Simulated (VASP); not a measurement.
# AlAs in VASP: a series of runs

AlAs is run at these levels: PBE+D3(BJ); tasks: single point, relaxation of the atoms.

All numbers are computed with VASP 6.6.1; they aren't measurements. Logs are shortened: lines on timing, memory, paths and dates and some standing lists are left out, and cuts for length are marked.

## 1. The cell of the first run

The cell holds a slab with vacuum, 4 atoms: a = 4.038 Å, b = 4.038 Å, c = 18.417 Å, α = 90.00°, β = 90.00°, γ = 120.00°.

## 2. Single point, PBE+D3(BJ) (layers slid over each other, then relaxed in part)

INCAR reads:

```
PREC     = Accurate       # precision mode
ENCUT    = 400            # plane-wave cutoff, eV
EDIFF    = 1E-6           # SCF threshold, eV
ISMEAR   = 0              # smearing method
SIGMA    = 0.05           # smearing width, eV
LREAL    = F              # projectors in reciprocal space
LASPH    = T              # aspherical terms in the spheres
NELM     = 120            # most SCF steps
ALGO     = Normal         # electronic algorithm
ISIF     = 2              # what is computed and relaxed
LWAVE    = F              # write WAVECAR
LCHARG   = F              # write CHGCAR
LDIPOL   = T            
IDIPOL   = 3            
DIPOL    = 0.5 0.5 0.377
GGA      = PE             # functional
IVDW     = 12             # dispersion correction
NBANDS   = 16             # bands
GGA_COMPAT= F            
NELMDL   = -8
```

KPOINTS reads:

```
Automatic mesh
0
Gamma
  9 9 1
```

POSCAR reads:

```
AlAs
1.0
    4.0381638309      0.0000000000      0.0000000000
   -2.0190819154      3.4971524622      0.0000000000
    0.0000000000      0.0000000000     18.4172773539
Al As
2 2
Direct
    0.3333333333      0.6666666667      0.2699380649
    0.3333333333      1.6666666667      0.5097035927
    0.6666666667      0.3333333333      0.2443357894
    0.6666666667      1.3333333333      0.4832796904
```

Potentials or basis: VASP PAW PBE potentials, release 64 (Al, As).

Started as:

```sh
$ cat potpaw_PBE.64/Al/POTCAR potpaw_PBE.64/As/POTCAR > POTCAR
$ mpirun -np 1 vasp_std > vasp.out
```

OUTCAR:

```text
PREC = Accurate
   ENCUT = 400
   EDIFF = 1E-6
   ISMEAR = 0
   LREAL = F
   LASPH = T
   NELM = 120
   ISIF = 2
   GGA = PE
   IVDW = 12
   NELMDL = -8
 IVDW          = 12

 ion  position               nearest neighbor table
   1  0.333  0.667  0.270-   3 2.38   3 2.38   3 2.38
   2  0.333  0.667  0.510-   4 2.38   4 2.38   4 2.38
   3  0.667  0.333  0.244-   1 2.38   1 2.38   1 2.38
   4  0.667  0.333  0.483-   2 2.38   2 2.38   2 2.38

  LATTYP: Found a hexagonal cell.
 ALAT       =     4.0381638309
 C/A-ratio  =     4.5608048918

  Lattice vectors:

 A1 = (   4.0381638309,   0.0000000000,   0.0000000000)
 A2 = (  -2.0190819154,   3.4971524622,   0.0000000000)
 A3 = (   0.0000000000,   0.0000000000,  18.4172773539)

Analysis of symmetry for initial positions (statically):
=====================================================================
 Subroutine PRICEL returns:
 Original cell was already a primitive cell.

 Routine SETGRP: Setting up the symmetry group for a
 hexagonal supercell.

 Subroutine GETGRP returns: Found  6 space group operations
 (whereof  6 operations were pure point group operations)
 out of a pool of 24 trial point group operations.

The static configuration has the point symmetry C_3v.

Analysis of symmetry for dynamics (positions and initial velocities):
=====================================================================
 Subroutine PRICEL returns:
 Original cell was already a primitive cell.

 Routine SETGRP: Setting up the symmetry group for a
 hexagonal supercell.

 Subroutine GETGRP returns: Found  6 space group operations
 (whereof  6 operations were pure point group operations)
 out of a pool of 24 trial point group operations.

The dynamic configuration has the point symmetry C_3v.

 Subroutine INISYM returns: Found  6 space group operations
 (whereof  6 operations are pure point group operations),
 and found     1 'primitive' translations

----------------------------------------------------------------------------------------

                                     Primitive cell

  volume of cell :     260.0902

  direct lattice vectors                    reciprocal lattice vectors
     4.038163831  0.000000000  0.000000000     0.247637303  0.142973464  0.000000000
    -2.019081915  3.497152462  0.000000000     0.000000000  0.285946927  0.000000000
[... 83 lines left out ...]
   ISYM   =      2    0-nonsym 1-usesym 2-fastsym
   POTIM  = 0.5000    time-step for ionic-motion
   TEBEG  =    0.0;   TEEND  =   0.0 temperature during run
   PSTRESS=    0.0 pullay stress
   NELECT =      16.0000    total number of electrons
   NUPDOWN=      -1.0000    fix difference up-down
   EMIN   =  10.00;   EMAX   =-10.00  energy-range for DOS
   EFERMI =   0.00;   METHOD = LEGACY
   ISMEAR =     0;   SIGMA  =   0.05  broadening in eV -4-tet -1-fermi 0-gaus
   EFERMI_NEDOS =   21; number of points for ismear=-14 and -15
   IALGO  =     38    algorithm
   IMIX   =      4    mixing-type and parameters
     AMIX     =   0.40;   BMIX     =  1.00
     AMIX_MAG =   1.60;   BMIX_MAG =  1.00
  volume/ion in A,a.u.               =      65.02       438.79
  Fermi-wavevector in a.u.,A,eV,Ry     =   0.646259  1.221253  5.682489  0.417651
  Thomas-Fermi vector in A             =   1.714184
   LORBIT       =      0    0 simple, 1 ext, 2 COOP (PROOUT), +10 PAW based schemes
   GGA     = PE    functional components
   LHFCALC =     F    Hartree Fock is set to
   AEXX    =    0.0000 exact exchange contribution
   IVDW    =    12    specifies the selected vdW correction
   LEPSILON=     F    determine dielectric tensor
   LRPA    =     F    only Hartree local field effects (RPA)
 non-spin polarized calculation
 Gauss-broadening in eV      SIGMA  =   0.05
  energy-cutoff  :      400.00
  volume of cell :      260.09
 maximum number of plane-waves:      4789
 NGX is ok and might be reduce to    28
   NGX = 13   NGY = 13   NGZ = 61

 number of electron      16.0000000 magnetization

 dipolmoment           0.000000      0.000000     -0.125597 electrons x Angstroem

 Free energy of the ion-electron system (eV)
  ---------------------------------------------------
  ext. energy  EPLUGINS =         0.00000000
  ---------------------------------------------------
  free energy    TOTEN  =       -16.72226982 eV

  energy without entropy =      -16.72226982  energy(sigma->0) =      -16.72226982

 E-fermi :  -1.3016     XC(G=0):  -4.1152

 val. band max:       -1.5614140891   @ k =   0.3333   0.3333   0.0000
 cond. band min:      -0.7071073578   @ k =   0.0000   0.0000   0.0000
 fundamental gap:      0.8543067313
 Fermi energy:        -1.3016366547

 k-point     1 :       0.0000    0.0000    0.0000
  band No.  band energies     occupation
      1     -13.3349      2.00000
      2     -12.5458      2.00000
      3      -4.7643      2.00000
      4      -3.5894      2.00000
      5      -2.9710      2.00000
      6      -2.9710      2.00000
[... 205 lines left out ...]
      3      -7.3869      2.00000
      4      -6.5954      2.00000
      5      -5.6620      2.00000
      6      -4.8783      2.00000
[... 8 lines left out ...]
     15       4.8417      0.00000
     16       4.8611      0.00000

------------------------ aborting loop because EDIFF is reached ----------------------------------------

 vacuum level on the upper side and lower side of the slab       (xc-potential included)        -0.786         0.769

 Edisp (eV)   -0.69043

 E8    (eV) :    -0.3091

  FORCE on cell =-STRESS in cart. coord.  units (eV):
  Direction    XX          YY          ZZ          XY          YZ          ZX
  --------------------------------------------------------------------------------------
  -------------------------------------------------------------------------------------
  Total      -0.19868    -0.19868    -0.00674    -0.00000     0.00000    -0.00000
  in kB      -1.22391    -1.22391    -0.04152    -0.00000     0.00000    -0.00000
  external pressure =       -0.83 kB  Pullay stress =        0.00 kB

 VOLUME and BASIS-vectors are now :
 -----------------------------------------------------------------------------
  energy-cutoff  :      400.00
  volume of cell :      260.09
      direct lattice vectors                 reciprocal lattice vectors
     4.038163831  0.000000000  0.000000000     0.247637303  0.142973464  0.000000000
    -2.019081915  3.497152462  0.000000000     0.000000000  0.285946927  0.000000000
     0.000000000  0.000000000 18.417277354     0.000000000  0.000000000  0.054296842

 POSITION                                       TOTAL-FORCE (eV/Angst)
 -----------------------------------------------------------------------------------
     -0.00000      2.33143      4.97152        -0.000000      0.000000      0.008227
     -0.00000      2.33143      9.38735         0.000000      0.000000      0.009269
      2.01908      1.16572      4.50000        -0.000000     -0.000000     -0.008917
      2.01908      1.16572      8.90070         0.000000     -0.000000     -0.008579
 -----------------------------------------------------------------------------------
    total drift:                               -0.000000     -0.000000      0.000013

  FREE ENERGIE OF THE ION-ELECTRON SYSTEM (eV)
  ---------------------------------------------------
  free  energy   TOTEN  =       -17.4126994093 eV

  energy  without entropy=      -17.4126994093  energy(sigma->0) =      -17.41269941

 vacuum level on the upper side and lower side of the slab         2.335         3.943
```

Wall time 58 s (1 thread of Intel Xeon 8481C, shared host); peak memory 0.3 GiB.

What came out:

```
Free energy                : -17.4127 eV
Largest force              : 0.009 eV/Å
Band gap on the k mesh     : 0.85 eV (least direct gap 0.97 eV)
Dispersion energy per atom : -0.173 eV
```

Forces on the atoms (eV/Å):
```
Al   0.000  0.000  0.008
Al   0.000  0.000  0.009
As   0.000  0.000 -0.009
As   0.000  0.000 -0.009
```

Levels at points of the mesh, in eV from the valence-band top:
```tsv
k point	band 5	band 6	band 7	band 8	band 9	band 10	band 11	band 12
(0.00, 0.00, 0.00)	-1.41	-1.41	-0.63	-0.63	0.85	1.81	2.81	3.88
```

Caveat: the cell differs from its parent crystal (layers slid over each other, then relaxed in part).

## 3. Relaxation of the atoms, PBE+D3(BJ)

INCAR reads:

```
  PREC = Accurate
  ENCUT = 450
  EDIFF = 1E-7
  ISMEAR = 0
  SIGMA = 0.05
  LREAL = False
  LASPH = True
  NELM = 120
  ALGO = Normal
  ISIF = 2
  LWAVE = False
  LCHARG = False
  LDIPOL = True
  IDIPOL = 3
  DIPOL = 0.5 0.5 0.374
  GGA = PE
  IVDW = 12
  IBRION = 2
  NSW = 40
  EDIFFG = -0.003
  GGA_COMPAT = False
  NELMIN = 4
  NELMDL = -8
```

KPOINTS is that of step 2.

POSCAR reads:

```
AlAs
1.0
    4.0381638224      0.0000000000      0.0000000000
   -2.0190819112      3.4971524548      0.0000000000
    0.0000000000      0.0000000000     18.4172775195
Al As
2 2
Selective dynamics
Direct
    0.3333333333      0.6666666667      0.2692384232  F F T
    0.0000000000      1.0000000000      0.5044598752  F F T
    0.6666666667      0.3333333333      0.2443357872  F F F
    0.3333333333      0.6666666667      0.4795572391  F F T
```

Potentials or basis: VASP PAW PBE potentials, release 64 (Al, As).

Started as:

```sh
$ cat potpaw_PBE.64/Al/POTCAR potpaw_PBE.64/As/POTCAR > POTCAR
$ mpirun -np 1 vasp_std > vasp.out
```

It took 25 min on 1 thread of Oxide Virtual Turin-like, shared host; peak memory 0.29 GiB.

It converged, with:

- Free energy: -17.8660 eV
- Energy gained by relaxing: 83.3 meV/atom
- Ionic steps: 32
- Band gap on the k mesh: 0.69 eV
- Dispersion energy per atom: -0.210 eV

Step by step:
| step | energy change (eV) | largest force on free atoms (eV/Å) | pressure (GPa) |
| --- | --- | --- | --- |
| 1 | 0.0000 | 0.2187 | -0.13 |
| 2 | -0.0040 | 0.2095 | -0.16 |
| 3 | -0.0152 | 0.1778 | -0.23 |
| 4 | -0.0340 | 0.1477 | -0.39 |
| 5 | -0.0514 | 0.2662 | -0.75 |
| 6 | -0.0609 | 0.2598 | -0.77 |
| 7 | -0.0906 | 0.2377 | -0.82 |
| 8 | -0.1510 | 0.3694 | -0.86 |
| 9 | -0.1639 | 1.2094 | -0.50 |
| 10 | -0.1854 | 0.5382 | -0.83 |
| 11 | -0.1972 | 0.7721 | -0.72 |
| 12 | -0.2062 | 0.7963 | -0.67 |
| 13 | -0.2238 | 0.9078 | -0.49 |
| 14 | -0.1989 | 1.3662 | 0.01 |
| 15 | -0.2262 | 0.9699 | -0.41 |
| 16 | -0.2544 | 0.8249 | -0.35 |
| 17 | -0.3118 | 0.3729 | -0.17 |
| 18 | -0.3220 | 0.2641 | 0.16 |
| 19 | -0.3317 | 0.0800 | 0.04 |
| 20 | -0.3319 | 0.0730 | 0.02 |
| 21 | -0.3319 | 0.0753 | 0.02 |
| 22 | -0.3323 | 0.0578 | 0.03 |
| 23 | -0.3330 | 0.0326 | 0.05 |
| 24 | -0.3330 | 0.0303 | 0.05 |
| 25 | -0.3331 | 0.0177 | 0.05 |
| 26 | -0.3332 | 0.0095 | 0.06 |
| 27 | -0.3332 | 0.0085 | 0.06 |
| 28 | -0.3332 | 0.0046 | 0.07 |
| 29 | -0.3332 | 0.0037 | 0.07 |
| 30 | -0.3332 | 0.0048 | 0.07 |
| 31 | -0.3332 | 0.0041 | 0.07 |
| 32 | -0.3332 | 0.0017 | 0.08 |

Final structure:
```cif
data_structure
_symmetry_space_group_name_H-M 'P 1'
_symmetry_Int_Tables_number 1
_cell_length_a 4.0382
_cell_length_b 4.0382
_cell_length_c 18.4173
_cell_angle_alpha 90.000
_cell_angle_beta 90.000
_cell_angle_gamma 120.000
_cell_volume 260.09
loop_
_atom_site_label
_atom_site_type_symbol
_atom_site_fract_x
_atom_site_fract_y
_atom_site_fract_z
_atom_site_occupancy
Al1 Al 0.33333 0.66667 0.27811 1
Al2 Al 0.00000 0.00000 0.45468 1
As1 As 0.66667 0.33333 0.24434 1
As2 As 0.33333 0.66667 0.42472 1
```

Levels at points of the mesh, in eV from the valence-band top:
| k point | band 5 | band 6 | band 7 | band 8 | band 9 | band 10 | band 11 | band 12 |
| --- | --- | --- | --- | --- | --- | --- | --- | --- |
| (0.00, 0.00, 0.00) | -1.80 | -1.26 | -0.12 | -0.12 | 0.96 | 1.62 | 2.88 | 3.56 |

Caveat: semilocal functionals underestimate gaps, and a narrow one can read as zero.

## 4. Relaxation of the atoms, PBE+D3(BJ) (layers slid over each other)

INCAR reads:

```
PREC = Accurate ; ENCUT = 450
EDIFF = 1E-7 ; ISMEAR = 0
SIGMA = 0.05 ; LREAL = F
LASPH = T ; NELM = 120
ALGO = Normal ; ISIF = 2
LWAVE = F ; LCHARG = F
LDIPOL = T ; IDIPOL = 3
DIPOL = 0.5 0.5 0.351 ; GGA = PE
IVDW = 12 ; IBRION = 2
NSW = 40 ; EDIFFG = -0.003
GGA_COMPAT = F ; NELMIN = 4
NELMDL = -8
```

KPOINTS reads:

```
regular mesh
0
Gamma
  9 9 1
```

POSCAR reads:

```
AlAs
1.0
    4.0381638224      0.0000000000      0.0000000000
   -2.0190819112      3.4971524548      0.0000000000
    0.0000000000      0.0000000000     18.4172775195
Al As
2 2
Selective dynamics
Direct
    0.3333333333      0.6666666667      0.2797168218  F F T
    0.3333333333      1.6666666667      0.4564649536  F F T
    0.6666666667      0.3333333333      0.2443357872  F F F
    0.6666666667      1.3333333333      0.4242994941  F F T
```

Potentials or basis: VASP PAW PBE potentials, release 64 (Al, As).

Started as:

```sh
$ cat potpaw_PBE.64/Al/POTCAR potpaw_PBE.64/As/POTCAR > POTCAR
$ mpirun -np 1 vasp_std > vasp.out
```

OUTCAR:

```text
PREC = Accurate
   ENCUT = 450
   EDIFF = 1E-7
   ISMEAR = 0
   LREAL = F
   LASPH = T
   NELM = 120
   ISIF = 2
   GGA = PE
   IVDW = 12
   IBRION = 2
   NSW = 40
   EDIFFG = -0.003
   NELMIN = 4
   NELMDL = -8
 IVDW          = 12

 ion  position               nearest neighbor table
   1  0.333  0.667  0.280-   3 2.42   3 2.42   3 2.42   2 3.26
   2  0.333  0.667  0.456-   4 2.41   4 2.41   4 2.41   1 3.26
   3  0.667  0.333  0.244-   1 2.42   1 2.42   1 2.42
   4  0.667  0.333  0.424-   2 2.41   2 2.41   2 2.41

  LATTYP: Found a hexagonal cell.
 ALAT       =     4.0381638224
 C/A-ratio  =     4.5608049424

[... 419 lines left out ...]
  band No.  band energies     occupation
      1     -13.3775      2.00000
      2     -12.5774      2.00000
      3      -4.8142      2.00000
      4      -3.6374      2.00000
      5      -3.0107      2.00000
      6      -3.0107      2.00000
      7      -2.2230      2.00000
      8      -2.2230      2.00000
      9      -0.7512      0.00000
     10       0.2189      0.00000
     11       1.1937      0.00000
     12       2.2712      0.00000
[... 153 lines left out ...]
      1     -12.0762      2.00000
      2     -11.2765      2.00000
      3      -7.4282      2.00000
      4      -6.6258      2.00000
      5      -5.7029      2.00000
      6      -4.9079      2.00000
      7      -2.6588      2.00000
      8      -1.6050      2.00000
      9      -0.6467      0.00000
     10       0.5532      0.00000
     11       2.2065      0.00000
     12       3.3923      0.00000

------------------------ aborting loop because EDIFF is reached ----------------------------------------

 vacuum level on the upper side and lower side of the slab       (xc-potential included)        -0.801         0.695

 Edisp (eV)   -0.68971

 E8    (eV) :    -0.3088

  FORCE on cell =-STRESS in cart. coord.  units (eV):
  Direction    XX          YY          ZZ          XY          YZ          ZX
  --------------------------------------------------------------------------------------
  -------------------------------------------------------------------------------------
  Total      -0.23465    -0.23465    -0.02289     0.00000     0.00000    -0.00000
  in kB      -1.44549    -1.44549    -0.14103     0.00000     0.00000    -0.00000
  external pressure =       -1.01 kB  Pullay stress =        0.00 kB
[... 19 lines left out ...]
  FREE ENERGIE OF THE ION-ELECTRON SYSTEM (eV)
  ---------------------------------------------------
  free  energy   TOTEN  =       -17.4133135072 eV

  energy  without entropy=      -17.4133135072  energy(sigma->0) =      -17.41331351

 reached required accuracy - stopping structural energy minimisation

 vacuum level on the upper side and lower side of the slab         2.276         3.905
```

CONTCAR:

```text
AlAs
   1.00000000000000
     4.0381638223999996    0.0000000000000000    0.0000000000000000
    -2.0190819111999998    3.4971524548000001    0.0000000000000000
     0.0000000000000000    0.0000000000000000   18.4172775195000007
  Al              As
     2     2
Selective dynamics
Direct
     0.3333333332999970    0.6666666667000030    0.2703285811602025   F   F   T
     0.3333333332999970    0.6666666667000030    0.5104142857596894   F   F   T
     0.6666666667000030    0.3333333332999970    0.2443357872000007   F   F   F
     0.6666666667000030    0.3333333332999970    0.4836878126373269   F   F   T

  0.00000000E+00  0.00000000E+00  0.00000000E+00
  0.00000000E+00  0.00000000E+00  0.00000000E+00
  0.00000000E+00  0.00000000E+00  0.00000000E+00
  0.00000000E+00  0.00000000E+00  0.00000000E+00
```

Wall time 9 min (1 thread of Oxide Virtual Turin-like, shared host); peak memory 0.29 GiB.

What came out:

```yaml
Free_energy: -17.4133 eV
Energy_gained_by_relaxing: 87.1 meV/atom
Ionic_steps: 14
Band_gap_on_the_k_mesh: 0.85 eV (least direct gap 0.96 eV)
Dispersion_energy_per_atom: -0.172 eV
```

The path:
```csv
step,energy change (eV),largest force on free atoms (eV/Å),pressure (GPa)
1,0.0000,0.4566,0.06
2,-0.0099,0.4250,0.02
3,-0.0342,0.2906,-0.12
4,-0.0462,0.4312,-0.43
5,-0.0488,0.3165,-0.33
6,-0.0616,0.3482,-0.32
7,-0.1058,0.4223,-0.30
8,-0.2002,0.4102,-0.29
9,-0.3159,0.2982,-0.29
10,-0.3313,0.2616,-0.25
11,-0.3462,0.0628,-0.01
12,-0.3480,0.0261,-0.07
13,-0.3481,0.0204,-0.12
14,-0.3482,0.0013,-0.10
```

Final structure:
```
Al As
1.0
     4.03816    0.00000    0.00000
    -2.01908    3.49715    0.00000
     0.00000    0.00000   18.41728
Al As
2 2
Direct
  0.33333 0.66667 0.27033
  0.33333 0.66667 0.51041
  0.66667 0.33333 0.24434
  0.66667 0.33333 0.48369
```

Caveat: the cell differs from its parent crystal (layers slid over each other).

## 5. The runs side by side

| task | cell | cutoff (eV) | atoms held fixed (from 0) | gap on the mesh (eV) |
| --- | --- | --- | --- | --- |
| single point | a = 4.038, b = 4.038, c = 18.417 Å, angles 90.0, 90.0, 120.0°, 4 atoms, atomic positions A | 400 | - | 0.85 |
| relaxation of the atoms | atoms relaxed from a = 4.038, b = 4.038, c = 18.417 Å, angles 90.0, 90.0, 120.0°, 4 atoms, atomic positions B | 450 | [2] | 0.69 |
| relaxation of the atoms | atoms relaxed from a = 4.038, b = 4.038, c = 18.417 Å, angles 90.0, 90.0, 120.0°, 4 atoms, atomic positions C | 450 | [2] | 0.85 |

Alike in all rows: level PBE+D3(BJ); potentials or basis VASP PAW PBE potentials, release 64 (Al, As); no spin polarisation; k mesh 9 × 9 × 1; smearing gaussian 0.05 eV.

Caveats: semilocal functionals underestimate gaps, and a narrow one can read as zero (at least some runs).

Total energies depend on the potentials used, so only differences within one code and one set of settings carry meaning.
